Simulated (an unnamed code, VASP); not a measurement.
## TeWS5 in VASP and in the unnamed code

```xyz
7
Lattice="4.1988 0.0000 0.0000 0.0000 4.1988 0.0000 0.0000 0.0000 7.4624" Properties=species:S:1:pos:R:3 pbc="T T T"
Te    0.0000    0.0000    0.0000
W     2.0994    2.0994    3.7312
S     2.0994    2.0994    0.0000
S     2.0994    0.0000    5.0326
S     0.0000    2.0994    5.0326
S     2.0994    0.0000    2.4298
S     0.0000    2.0994    2.4298
```

Change from the starting cell: species swapped into the SnPPt5 type (P4/mmm, No. 123).

Alike in both runs: task relaxation of cell and atoms; functional PBE; k mesh 10 × 10 × 6; occupations gaussian, width 0.1 eV; no spin polarisation.

|  | VASP | unnamed code |
| --- | --- | --- |
| version | VASP 6.6.1 | unnamed code |
| potentials or method | VASP PAW PBE potentials, release 64 (Te, W_sv, S) | scalar-relativistic, plane waves, PAW |
| plane-wave cutoff (eV) | 600 | 420 |
| valence electrons in the cell | 50 | 60 |

The unnamed code gave:

| Quantity | Value |
| --- | --- |
| gap on the k mesh at the Fermi level, each at its own relaxed structure (eV) | none |
| relaxed volume (Å³/atom) | 17.72 |
| relaxed length of the cell vector where the two differ most in proportion (Å) | 6.270 |

Problem. Estimate VASP's values.

Solution. gap on the k mesh at the Fermi level, each at its own relaxed structure (eV): none; relaxed volume (Å³/atom): 17.72; relaxed length of the cell vector where the two differ most in proportion (Å): 6.262.

A gap of «none» marks a metal or a gap that the smearing closes. VASP's potentials hold 50 valence electrons a cell and the unnamed code's 60, so a difference there can come from the potentials and not from the codes.

Spin-orbit coupling is off throughout.

Time and hardware:

|  | VASP | unnamed code |
| --- | --- | --- |
| wall time | not given | 283 s |
| run on | 1 core | 1 thread |
| processor | Intel Xeon 6975P-C (Granite Rapids) | Arm Neoverse V2 |
| launch command | `mpirun -np 1 vasp_std > vasp.out` | `dft run input.yaml --threads 1 --pin off --max-ram 2048MiB --backend cpu --events-out ev --progress --plain --runs-dir out` |

Each time is that of a single run on a host shared with other jobs, which can slow it. The unnamed code's time covers its whole relaxation, of 12 steps. The unnamed code was a development build. These times show the scale of the cost.
